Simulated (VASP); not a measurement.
Here is a VASP 6.6.1 calculation.

Contents of INCAR:

```
PREC     = Accurate       # precision mode
ENCUT    = 600            # plane-wave cutoff, eV
EDIFF    = 1E-7           # SCF threshold, eV
ISMEAR   = 0              # smearing method
SIGMA    = 0.1            # smearing width, eV
LREAL    = F              # projectors in reciprocal space
LASPH    = T              # aspherical terms in the spheres
NELM     = 100            # most SCF steps
ALGO     = Normal         # electronic algorithm
ISIF     = 3              # what is computed and relaxed
LWAVE    = F              # write WAVECAR
LCHARG   = F              # write CHGCAR
GGA      = PE             # functional
IBRION   = 2              # ionic algorithm
NSW      = 100            # ionic steps
EDIFFG   = -0.01          # ionic threshold
```

The input KPOINTS:

```
regular mesh
0
Gamma
  26 26 26
```

File POSCAR:

```
Cu
1.0
   -1.4412011606      1.4412011606      1.4412011606
    1.4412011606     -1.4412011606      1.4412011606
    1.4412011606      1.4412011606     -1.4412011606
Cu
1
Direct
    0.0000000000      0.0000000000      0.0000000000
```

Potentials or basis: VASP PAW PBE potentials, release 64 (Cu).

Launch:

```sh
$ cat potpaw_PBE.64/Cu/POTCAR > POTCAR
$ mpirun -np 1 vasp_std > vasp.out
```

(1) What does it give for the band gap on the k mesh?

(2) Estimate the relaxed cell.

Answers

(1) zero (an odd number of electrons rules out a gap without spin polarisation).

(2) a = 2.502 Å, b = 2.502 Å, c = 2.502 Å, α = 109.47°, β = 109.47°, γ = 109.47°.

Run time: the PBE cell relaxation behind this needed 54 s of wall time on one MPI rank of Intel Xeon 6975P-C (Granite Rapids). The host was shared with other jobs.
